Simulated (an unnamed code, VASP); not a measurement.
# NbC in VASP and in the unnamed code

```
Nb C
1.0
     0.00000    2.21382    2.21382
     2.21382    0.00000    2.21382
     2.21382    2.21382    0.00000
Nb C
1 1
Direct
  0.00000 0.00000 0.00000
  0.50000 0.50000 0.50000
```

Alike in both runs: functional LDA; k mesh 8 × 8 × 8; occupations gaussian, width 0.1 eV; no spin polarisation.

The unnamed code relaxed the structure, and its values are those at the end. VASP's run is a single point on that final structure, the one shown.

|  | VASP | unnamed code |
| --- | --- | --- |
| version | VASP 6.6.1 | unnamed code |
| potentials or method | VASP PAW LDA potentials, release 64 (Nb_sv, C), cutoff 600 eV | scalar-relativistic, plane waves, PAW |
| valence electrons in the cell | 17 | 17 |

The unnamed code gave:

```
gap on the k mesh at the Fermi level (eV) : none
pressure (GPa)                            : -0.1
```

Question: What did VASP give for the same quantities?

Answer: gap on the k mesh at the Fermi level (eV): none; pressure (GPa): -0.2.

LDA's correlation is that of Perdew and Zunger in VASP and of Perdew and Wang (1992) in the unnamed code. A gap of «none» marks a metal or a gap that the smearing closes.

How long it took:

|  | VASP | unnamed code |
| --- | --- | --- |
| wall time | not given | 1.8 s |
| run on | 1 core | 2 threads |
| processor | Intel Xeon Platinum 8259CL (Skylake/Cascade Lake) | Intel Xeon 6975P-C (Granite Rapids) |
| launch command | `mpirun -np 1 vasp_std > vasp.out` | `dft run input.yaml --threads 2 --pin off --max-ram 5120MiB --backend cpu --events-out ev --progress --plain --runs-dir out` |

Each run was timed once on a host shared with other jobs, which can slow it. The unnamed code's time covers its whole relaxation, of 5 steps. The unnamed code was a development build.
